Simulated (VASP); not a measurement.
Input of a VASP 6.6.1 run:

The input INCAR:

```
PREC = Accurate
ENCUT = 520
EDIFF = 1E-6
ISMEAR = 0
SIGMA = 0.1
LREAL = F
LASPH = T
NELM = 60
ALGO = Fast
ISIF = 2
LWAVE = F
LCHARG = T
GGA = PE
LELF = T
LVHAR = T
NBANDS = 37
```

Contents of KPOINTS:

```
Automatic mesh
0
Gamma
  8 8 6
```

File POSCAR:

```
SrSiSn
1.0
    5.1335152462      0.0000000000      0.0000000000
    0.0000000000      5.1335152462      0.0000000000
    0.0000000000      0.0000000000      6.7718011040
Sr Si Sn
2 2 2
Direct
    0.0000000000      0.5000000000      0.3306199111
    0.5000000000      0.0000000000      0.6693800889
    0.0000000000      0.5000000000      0.8087325488
    0.5000000000      0.0000000000      0.1912674512
    0.0000000000      0.0000000000      0.0000000000
    0.5000000000      0.5000000000      0.0000000000
```

Potentials or basis: VASP PAW PBE potentials, release 64 (Sr_sv, Si, Sn_d).

Command:

```sh
$ cat potpaw_PBE.64/Sr_sv/POTCAR potpaw_PBE.64/Si/POTCAR potpaw_PBE.64/Sn_d/POTCAR > POTCAR
$ mpirun -np 1 vasp_std > vasp.out
```

Question: What does it give for the largest force?

Answer: 0.011 eV/Å.

Question: What does it give for the pressure?

Answer: 0.0 GPa.

Question: Predict the band gap on the k mesh.

Answer: Zero (bands 28 and 29 overlap by 1.56 eV).

Forces in eV/Å, atoms in the order of the input:
```
Sr   0.000  0.000  0.011
Sr   0.000  0.000 -0.011
Si   0.000  0.000  0.007
Si   0.000  0.000 -0.007
Sn   0.000  0.000  0.000
Sn   0.000  0.000  0.000
```

Caveat: spin-orbit coupling is left out, which moves the levels of the heavy elements.

Timing: the PBE single point behind this (6 atoms in its input) took 15 min on one MPI rank of virtual AMD Turin. The host was shared with other jobs.
